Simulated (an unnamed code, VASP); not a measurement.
# Li3S2: VASP beside the unnamed code

```
CELL_PARAMETERS angstrom
5.11907 0.00000 0.00000
-2.55954 4.43325 0.00000
0.00000 0.00000 3.56379
ATOMIC_POSITIONS crystal
Li 0.50000 0.00000 0.50000
Li 0.00000 0.50000 0.50000
Li 0.50000 0.50000 0.50000
S 0.33333 0.66667 0.50000
S 0.66667 0.33333 0.50000
```

Alike in both runs: task relaxation of cell and atoms; functional PBE; k mesh 6 × 6 × 6; occupations gaussian, width 0.1 eV; no spin polarisation.

|  | VASP | unnamed code |
| --- | --- | --- |
| version | VASP 6.6.1 | unnamed code |
| potentials or method | VASP PAW PBE potentials, release 64 (Li_sv, S), cutoff 600 eV | scalar-relativistic, plane waves, PAW |
| valence electrons in the cell | 21 | 21 |

The unnamed code gave:

```
gap on the k mesh at the Fermi level, each at its own relaxed structure (eV) : none
relaxed volume (Å³/atom)                                                     : 33.48
relaxed cell length with the largest relative difference (Å)                 : 7.781
```

**Question.** Estimate VASP's values.

**Answer.** gap on the k mesh at the Fermi level, each at its own relaxed structure (eV): none; relaxed volume (Å³/atom): 30.29; relaxed cell length with the largest relative difference (Å): 7.474.

A gap of «none» marks a metal or a gap that the smearing closes. One of these differences is far larger than is usual between the two programs; its cause wasn't traced.

Noted on VASP's run: the cutoff is short for stress, so the pressure is rough; the volume moved by over 15 %.

Cost of the runs:

- unnamed code: 37 s of wall time on 1 thread of an AMD EPYC 7R32 (Zen 2), started by `dft run input.yaml --threads 1 --pin off --max-ram 2560MiB --backend cpu --events-out ev --progress --plain --runs-dir out`.

Each time is that of a single run on a shared host, so it is rough. The unnamed code's time covers its whole relaxation, of 15 steps. The unnamed code was a development build. These times show the scale of the cost.
